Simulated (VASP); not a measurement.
**As: single point with PBEsol**

As:

```
As
1.0
     2.70368    0.00000    0.00000
     0.00000    2.70368    0.00000
     0.00000    0.00000    2.70368
As
1
Direct
  0.50000 0.50000 0.50000
```

This isn't the form of As at room conditions, which is rhombohedral.

```yaml
Program: VASP 6.6.1
Task: single point
Functional: PBEsol
Potentials_or_basis: VASP PAW PBE potentials, release 64 (As)
Cutoff: 500 eV
k_mesh: 20 × 20 × 20
Occupations: gaussian, width 0.15 eV
Spin: no spin polarisation
```

```
Pressure               : -1.0 GPa
Band gap on the k mesh : zero (an odd number of electrons rules out a gap without spin polarisation)
```

Levels at points of the mesh, in eV from the Fermi level:
| k point | band 1 | band 2 | band 3 | band 4 | band 5 | band 6 |
| --- | --- | --- | --- | --- | --- | --- |
| (0.00, 0.00, 0.00) | -15.05 | 4.08 | 4.08 | 4.08 | 8.44 | 8.44 |
| (0.50, 0.00, 0.00) | -11.90 | -7.03 | 6.39 | 6.39 | 11.15 | 13.93 |
| (0.50, 0.50, 0.00) | -8.61 | -4.33 | -4.33 | 2.35 | 8.55 | 16.43 |
| (0.50, 0.50, 0.50) | -4.99 | -1.88 | -1.88 | -1.88 | 5.83 | 5.83 |

Run time: 24 s on 1 thread of Intel(R) Xeon(R) Processor (Emerald Rapids), with other jobs on the host, peak memory 0.15 GiB.

Caveat: the PAW data sets were made with another functional, which shifts forces and pressure a little; an odd number of electrons without spin polarisation forces a metal; a magnetic or distorted state may lie lower.
